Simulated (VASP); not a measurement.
# Mg3BeTe4 (R-3m) in VASP: single point with PBE

Aim: the single point of Mg3BeTe4 with PBE.

Program: VASP 6.6.1. These are calculated values, not measurements. Logs are shortened: lines on timing, memory, paths and dates and some standing lists are left out, and cuts for length are marked.

## (1) The cell of the first run

Symmetry: R-3m, No. 166, trigonal system. The conventional cell has a = 8.250 Å, b = 8.250 Å, c = 10.171 Å, α = 90.00°, β = 90.00°, γ = 120.00°. Within 3.9 Å of Mg (site symmetry 2/m) lie 6 Te at 2.92 Å. Within 3.9 Å of Be (site symmetry -3m) lie 6 Te at 2.92 Å. Within 3.9 Å of Te (site symmetry 2/m) lie 4 Mg at 2.92 Å and 2 Be at 2.92 Å. Within 3.9 Å of Te (site symmetry -3m) lie 6 Mg at 2.92 Å.

The cell was generated, and may not be a known phase.

## (2) Single point, PBE

Input file INCAR:

```
  ALGO = Normal
  EDIFF = 1E-6
  ENCUT = 600
  GGA = PE
  GGA_COMPAT = False
  ISIF = 2
  ISMEAR = 0
  LASPH = True
  LCHARG = True
  LELF = True
  LREAL = False
  LVHAR = True
  LWAVE = False
  NBANDS = 26
  NELM = 120
  PREC = Accurate
  SIGMA = 0.2
```

Input file KPOINTS:

```
k-points
0
Gamma
  3 3 3
```

Input file POSCAR:

```
Mg3BeTe4
1.0
    4.1249289554      2.3815288439      3.3902590411
   -4.1249289554      2.3815288439      3.3902590411
    0.0000000000     -4.7630576845      3.3902590434
Mg Be Te
3 1 4
Direct
    0.5000000000      0.5000000000      0.0000000000
    0.0000000000      0.5000000000      0.5000000000
    0.5000000000      0.0000000000      0.5000000000
    0.0000000000      0.0000000000      0.0000000000
    0.0000000000      0.0000000000      0.5000000000
    0.5000000000      0.0000000000      0.0000000000
    0.0000000000      0.5000000000      0.0000000000
    0.5000000000      0.5000000000      0.5000000000
```

Potentials or basis: VASP PAW PBE potentials, release 64 (Mg, Be, Te).

On the command line:

```sh
$ cat potpaw_PBE.64/Mg/POTCAR potpaw_PBE.64/Be/POTCAR potpaw_PBE.64/Te/POTCAR > POTCAR
$ mpirun -np 1 vasp_std > vasp.out
```

OUTCAR:

```text
EDIFF = 1E-6
   ENCUT = 600
   GGA = PE
   ISIF = 2
   ISMEAR = 0
   LASPH = True
   LREAL = False
   NELM = 120
   PREC = Accurate

 ion  position               nearest neighbor table
   1  0.500  0.500  0.000-   6 2.92   7 2.92   6 2.92   7 2.92   8 2.92   8 2.92
   2  0.000  0.500  0.500-   5 2.92   8 2.92   5 2.92   8 2.92   7 2.92   7 2.92
   3  0.500  0.000  0.500-   5 2.92   8 2.92   8 2.92   5 2.92   6 2.92   6 2.92
   4  0.000  0.000  0.000-   6 2.92   7 2.92   7 2.92   6 2.92   5 2.92   5 2.92
   5  0.000  0.000  0.500-   2 2.92   3 2.92   2 2.92   3 2.92   4 2.92   4 2.92
   6  0.500  0.000  0.000-   1 2.92   4 2.92   1 2.92   4 2.92   3 2.92   3 2.92
   7  0.000  0.500  0.000-   1 2.92   4 2.92   4 2.92   1 2.92   2 2.92   2 2.92
   8  0.500  0.500  0.500-   2 2.92   3 2.92   3 2.92   2 2.92   1 2.92   1 2.92

  LATTYP: Found a trigonal (rhomboedric) cell.
 ALAT       =     5.8464155589
 COS(alpha) =     0.0044030012

  Lattice vectors:

 A1 = (   4.1249289554,   2.3815288439,   3.3902590411)
 A2 = (  -4.1249289554,   2.3815288439,   3.3902590411)
 A3 = (   0.0000000000,  -4.7630576845,   3.3902590434)

Analysis of symmetry for initial positions (statically):
=====================================================================
 Subroutine PRICEL returns:
 Original cell was already a primitive cell.

 Routine SETGRP: Setting up the symmetry group for a
 trigonal (rhombohedral) supercell.

 Subroutine GETGRP returns: Found 12 space group operations
 (whereof 12 operations were pure point group operations)
 out of a pool of 12 trial point group operations.

The static configuration has the point symmetry D_3d.

Analysis of symmetry for dynamics (positions and initial velocities):
=====================================================================
 Subroutine PRICEL returns:
 Original cell was already a primitive cell.

 Routine SETGRP: Setting up the symmetry group for a
 trigonal (rhombohedral) supercell.

 Subroutine GETGRP returns: Found 12 space group operations
 (whereof 12 operations were pure point group operations)
 out of a pool of 12 trial point group operations.

The dynamic configuration has the point symmetry D_3d.

 Subroutine INISYM returns: Found 12 space group operations
 (whereof 12 operations are pure point group operations),
 and found     1 'primitive' translations

----------------------------------------------------------------------------------------

                                     Primitive cell

  volume of cell :     199.8281

  direct lattice vectors                    reciprocal lattice vectors
     4.124928955  2.381528844  3.390259041     0.121214209  0.069983056  0.098320904
    -4.124928955  2.381528844  3.390259041    -0.121214209  0.069983056  0.098320904
     0.000000000 -4.763057684  3.390259043     0.000000000 -0.139966112  0.098320904

  length of vectors
     5.846415559  5.846415559  5.846415559     0.171048276  0.171048276  0.171048276

  position of ions in fractional coordinates (direct lattice)
     0.500000000  0.500000000  0.000000000
     0.000000000  0.500000000  0.500000000
     0.500000000  0.000000000  0.500000000
     0.000000000  0.000000000  0.000000000
     0.000000000  0.000000000  0.500000000
     0.500000000  0.000000000  0.000000000
     0.000000000  0.500000000  0.000000000
     0.500000000  0.500000000  0.500000000

  ion indices of the primitive-cell ions
   primitive index   ion index
                 1           1
                 2           2
                 3           3
                 4           4
                 5           5
                 6           6
                 7           7
                 8           8

----------------------------------------------------------------------------------------

 KPOINTS: k-points

Automatic generation of k-mesh.
 Grid dimensions read from file:
 generate k-points for:    3    3    3

 Generating k-lattice:

  Cartesian coordinates                     Fractional coordinates (reciprocal lattice)
     0.040404736  0.023327685  0.032773635     0.333333333 -0.000000000 -0.000000000
    -0.040404736  0.023327685  0.032773635    -0.000000000  0.333333333 -0.000000000
     0.000000000 -0.046655371  0.032773635     0.000000000  0.000000000  0.333333333

  Length of vectors
     0.057016092  0.057016092  0.057016092

  Shift w.r.t. Gamma in fractional coordinates (k-lattice)
     0.000000000  0.000000000  0.000000000

 Subroutine IBZKPT returns following result:
 ===========================================

 Found      6 irreducible k-points:

 Following reciprocal coordinates:
            Coordinates               Weight
  0.000000  0.000000  0.000000      1.000000
  0.333333  0.000000 -0.000000      6.000000
  0.333333  0.333333 -0.000000      6.000000
 -0.333333  0.333333  0.000000      6.000000
  0.333333  0.333333  0.333333      2.000000
 -0.333333  0.333333  0.333333      6.000000
   k-points           NKPTS =      6   k-points in BZ     NKDIM =      6   number of bands    NBANDS=     26
   number of dos      NEDOS =    301   number of ions     NIONS =      8
   total plane-waves  NPLWV = 110592
   dimension x,y,z NGX =    48 NGY =   48 NGZ =   48
   dimension x,y,z NGXF=    96 NGYF=   96 NGZF=   96
   ions per type =               3   1   4
   NGX,Y,Z   is equivalent  to a cutoff of  13.65, 13.65, 13.65 a.u.
   NGXF,Y,Z  is equivalent  to a cutoff of  27.30, 27.30, 27.30 a.u.
 SYSTEM =  unknown system
   PREC   = accura    normal or accurate (medium, high low for compatibility)
   ISTART =      0    job   : 0-new  1-cont  2-samecut
   ICHARG =      2    charge: 1-file 2-atom 10-const
   ISPIN  =      1    spin polarized calculation?
   LNONCOLLINEAR =      F non collinear calculations
   LSORBIT =      F    spin-orbit coupling
   LASPH  =      T    aspherical Exc in radial PAW
   ENCUT  =  600.0 eV  44.10 Ry    6.64 a.u.  11.68 11.68 11.68*2*pi/ulx,y,z
   NELM   =    120;   NELMIN=  2; NELMDL= -5     # of ELM steps
   EDIFF  = 0.1E-05   stopping-criterion for ELM
   LREAL  =      F    real-space projection
   EDIFFG = 0.1E-04   stopping-criterion for IOM
   NSW    =      0    number of steps for IOM
   IBRION =     -1    ionic relax: 0-MD 1-quasi-New 2-CG
   NFREE  =      0    steps in history (QN), initial steepest desc. (CG)
   ISIF   =      2    stress and relaxation
   ISYM   =      2    0-nonsym 1-usesym 2-fastsym
   POTIM  = 0.5000    time-step for ionic-motion
   TEBEG  =    0.0;   TEEND  =   0.0 temperature during run
   PSTRESS=    0.0 pullay stress
   NELECT =      32.0000    total number of electrons
   NUPDOWN=      -1.0000    fix difference up-down
   EMIN   =  10.00;   EMAX   =-10.00  energy-range for DOS
   EFERMI =   0.00;   METHOD = LEGACY
   ISMEAR =     0;   SIGMA  =   0.20  broadening in eV -4-tet -1-fermi 0-gaus
   EFERMI_NEDOS =   21; number of points for ismear=-14 and -15
   IALGO  =     38    algorithm
   IMIX   =      4    mixing-type and parameters
     AMIX     =   0.40;   BMIX     =  1.00
     AMIX_MAG =   1.60;   BMIX_MAG =  1.00
  volume/ion in A,a.u.               =      24.98       168.56
  Fermi-wavevector in a.u.,A,eV,Ry     =   0.889009  1.679983 10.753180  0.790336
  Thomas-Fermi vector in A             =   2.010513
   LORBIT       =      0    0 simple, 1 ext, 2 COOP (PROOUT), +10 PAW based schemes
   GGA     = PE    functional components
   LHFCALC =     F    Hartree Fock is set to
   AEXX    =    0.0000 exact exchange contribution
   IVDW    =     0    specifies the selected vdW correction
   LEPSILON=     F    determine dielectric tensor
   LRPA    =     F    only Hartree local field effects (RPA)
 non-spin polarized calculation
 Gauss-broadening in eV      SIGMA  =   0.20
  energy-cutoff  :      600.00
  volume of cell :      199.83
 maximum number of plane-waves:      6679
   NGX = 23   NGY = 23   NGZ = 23

 number of electron      32.0000002 magnetization

 Free energy of the ion-electron system (eV)
  ---------------------------------------------------
  ext. energy  EPLUGINS =         0.00000000
  ---------------------------------------------------
  free energy    TOTEN  =       -24.83724969 eV

  energy without entropy =      -24.81605906  energy(sigma->0) =      -24.82665437

 E-fermi :   5.0498     XC(G=0):  -9.1967

 val. band max:        4.8778235549   @ k =   0.0000   0.0000   0.0000
 cond. band min:       5.3640477737   @ k =   0.0000   0.0000   0.0000
 fundamental gap:      0.4862242188
 Fermi energy:         5.0497915755

 k-point     1 :       0.0000    0.0000    0.0000
  band No.  band energies     occupation
      1      -6.7949      2.00000
      2      -5.1931      2.00000
      3      -5.1367      2.00000
      4      -5.1367      2.00000
      5       0.5283      2.00000
      6       0.5293      2.00000
[... 18 lines left out ...]
     25      11.1266      0.00000
     26      11.1266      0.00000

 k-point     2 :       0.3333    0.0000   -0.0000
  band No.  band energies     occupation
      1      -6.4726      2.00000
      2      -5.6791      2.00000
      3      -5.1476      2.00000
      4      -5.1029      2.00000
      5       0.9396      2.00000
      6       0.9404      2.00000
[... 18 lines left out ...]
     25       9.7894      0.00000
     26      10.8828      0.00000

 k-point     3 :       0.3333    0.3333   -0.0000
  band No.  band energies     occupation
      1      -6.1896      2.00000
      2      -5.5286      2.00000
      3      -5.5033      2.00000
      4      -5.2400      2.00000
      5       0.7952      2.00000
      6       0.9460      2.00000
[... 18 lines left out ...]
     25      10.1526      0.00000
     26      10.2250      0.00000

 k-point     4 :      -0.3333    0.3333    0.0000
  band No.  band energies     occupation
      1      -6.1825      2.00000
      2      -5.5380      2.00000
      3      -5.5129      2.00000
      4      -5.2300      2.00000
      5       0.8032      2.00000
      6       0.9496      2.00000
[... 18 lines left out ...]
     25      10.1697      0.00000
     26      10.2385      0.00000

 k-point     5 :       0.3333    0.3333    0.3333
  band No.  band energies     occupation
      1      -5.9645      2.00000
      2      -5.4958      2.00000
      3      -5.4502      2.00000
      4      -5.4502      2.00000
      5       0.0615      2.00000
      6       0.1875      2.00000
[... 18 lines left out ...]
     25       9.8808      0.00000
     26      10.1768      0.00000

 k-point     6 :      -0.3333    0.3333    0.3333
  band No.  band energies     occupation
      1      -5.9496      2.00000
      2      -5.5041      2.00000
      3      -5.4612      2.00000
      4      -5.4507      2.00000
      5       0.0598      2.00000
      6       0.1792      2.00000
[... 18 lines left out ...]
     25       9.9062      0.00000
     26      10.1585      0.00000

------------------------ aborting loop because EDIFF is reached ----------------------------------------

  FORCE on cell =-STRESS in cart. coord.  units (eV):
  Direction    XX          YY          ZZ          XY          YZ          ZX
  --------------------------------------------------------------------------------------
  -------------------------------------------------------------------------------------
  Total        0.3670080      0.3670080     -0.0829090      0.0000000     -0.0000000     -0.0000000
  in kB        2.9425892      2.9425892     -0.6647465      0.0000000     -0.0000000     -0.0000000
  external PRESSURE =       1.7401440 kB  Pullay stress =       0.0000000 kB

 VOLUME and BASIS-vectors are now :
 -----------------------------------------------------------------------------
  energy-cutoff  :      600.00
  volume of cell :      199.83
      direct lattice vectors                 reciprocal lattice vectors
     4.124928955  2.381528844  3.390259041     0.121214209  0.069983056  0.098320904
    -4.124928955  2.381528844  3.390259041    -0.121214209  0.069983056  0.098320904
     0.000000000 -4.763057684  3.390259043     0.000000000 -0.139966112  0.098320904

 POSITION                                       TOTAL-FORCE (eV/Angst)
 -----------------------------------------------------------------------------------
      0.00000      2.38153      3.39026        -0.000000     -0.000000      0.000000
     -2.06246     -1.19076      3.39026        -0.000000      0.000000      0.000000
      2.06246     -1.19076      3.39026        -0.000000     -0.000000      0.000000
      0.00000      0.00000      0.00000        -0.000000      0.000000     -0.000000
      0.00000     -2.38153      1.69513        -0.000000      0.000000     -0.000000
      2.06246      1.19076      1.69513        -0.000000      0.000000     -0.000000
     -2.06246      1.19076      1.69513         0.000000      0.000000      0.000000
      0.00000      0.00000      5.08539         0.000000     -0.000000     -0.000000
 -----------------------------------------------------------------------------------
    total drift:                                0.000000     -0.000000      0.000000

  FREE ENERGIE OF THE ION-ELECTRON SYSTEM (eV)
  ---------------------------------------------------
  free  energy   TOTEN  =       -24.8372496879 eV

  energy  without entropy=      -24.8160590581  energy(sigma->0) =      -24.82665437
```

Wall time 40 s (1 thread of Intel Xeon (Emerald Rapids), shared host); peak memory 0.33 GiB.

Results:

```yaml
Free_energy: -24.8372 eV
Pressure: 0.2 GPa
Band_gap_on_the_k_mesh: zero (filled and empty bands touch)
```

Stress tensor (GPa, compression positive):
```
 0.29  0.00  0.00
 0.00  0.29  0.00
 0.00  0.00 -0.07
```

Caveat: semilocal functionals underestimate gaps, and a narrow one can read as zero; spin-orbit coupling is left out, which moves the levels of the heavy elements.

The gap in the log of VASP goes by the Fermi energy; the results here count the filled bands.